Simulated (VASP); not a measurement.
Wanted: the native input for a VASP 6.6.1 run.

```yaml
Task: single point
Functional: r2SCAN
Potentials_or_basis: VASP PAW PBE potentials, release 64 (Pd, O, Te)
Cutoff: 520 eV
k_mesh: 12 × 12 × 1
Occupations: fermi-dirac, width 0.02 eV
Spin: no spin polarisation
Dipole_correction: yes
Further_INCAR_settings: ALGO = Normal; EDIFF = 1e-06; NBANDS = 18
```

System: TePdO, a slab with vacuum.

```
Pd O Te
1.0
     3.58300    0.00000    0.00000
    -1.79150    3.10297    0.00000
     0.00000    0.00000   29.60273
Pd O Te
1 1 1
Direct
  0.00000 0.00000 0.31095
  0.33333 0.66667 0.33939
  0.66667 0.33333 0.26174
```

These files were run (other wordings do the same):

POSCAR

```
TePdO
1.0
    3.5829981333      0.0000000000      0.0000000000
   -1.7914990667      3.1029674052      0.0000000000
    0.0000000000      0.0000000000     29.6027251312
Pd O Te
1 1 1
Direct
    0.0000000000      0.0000000000      0.3109476040
    0.3333333333      0.6666666667      0.3393902840
    0.6666666667      0.3333333333      0.2617403034
```

INCAR.step1

```
PREC = Accurate
ENCUT = 520
ISMEAR = -1
SIGMA = 0.02
LREAL = False
LASPH = True
NELM = 100
LDIPOL = True
IDIPOL = 3
DIPOL = 0.5 0.5 0.304
NBANDS = 18
GGA = PE
ALGO = Normal
EDIFF = 1E-4
LWAVE = True
LCHARG = False
```

INCAR.step2

```
PREC = Accurate
ENCUT = 520
EDIFF = 1E-6
ISMEAR = -1
SIGMA = 0.02
LREAL = False
LASPH = True
NELM = 100
ALGO = Normal
ISIF = 2
LWAVE = False
LCHARG = True
LDIPOL = True
IDIPOL = 3
DIPOL = 0.5 0.5 0.304
METAGGA = R2SCAN
LMIXTAU = True
LELF = True
LVHAR = True
LVACPOTAV = True
NBANDS = 18
ISTART = 1
```

KPOINTS

```
Automatic mesh
0
Gamma
  12 12 1
```

Potentials or basis: VASP PAW PBE potentials, release 64 (Pd, O, Te).

Launch:

```console
$ cat potpaw_PBE.64/Pd/POTCAR potpaw_PBE.64/O/POTCAR potpaw_PBE.64/Te/POTCAR > POTCAR
$ cp INCAR.step1 INCAR
$ mpirun -np 1 vasp_std > vasp.out
$ cp INCAR.step2 INCAR
$ mpirun -np 1 vasp_std > vasp.out
```

Results of the run:

```
Largest force          : 0.017 eV/Å
Band gap on the k mesh : zero (bands 11 and 12 overlap by 0.04 eV)
```

Caveat: the PAW data sets were made with another functional, which shifts forces and pressure a little; spin-orbit coupling is left out, which moves the levels of the heavy elements.

Wall time 22 min on 1 thread of Oxide Virtual Turin-like Processor, on a shared host, peak memory 0.52 GiB.
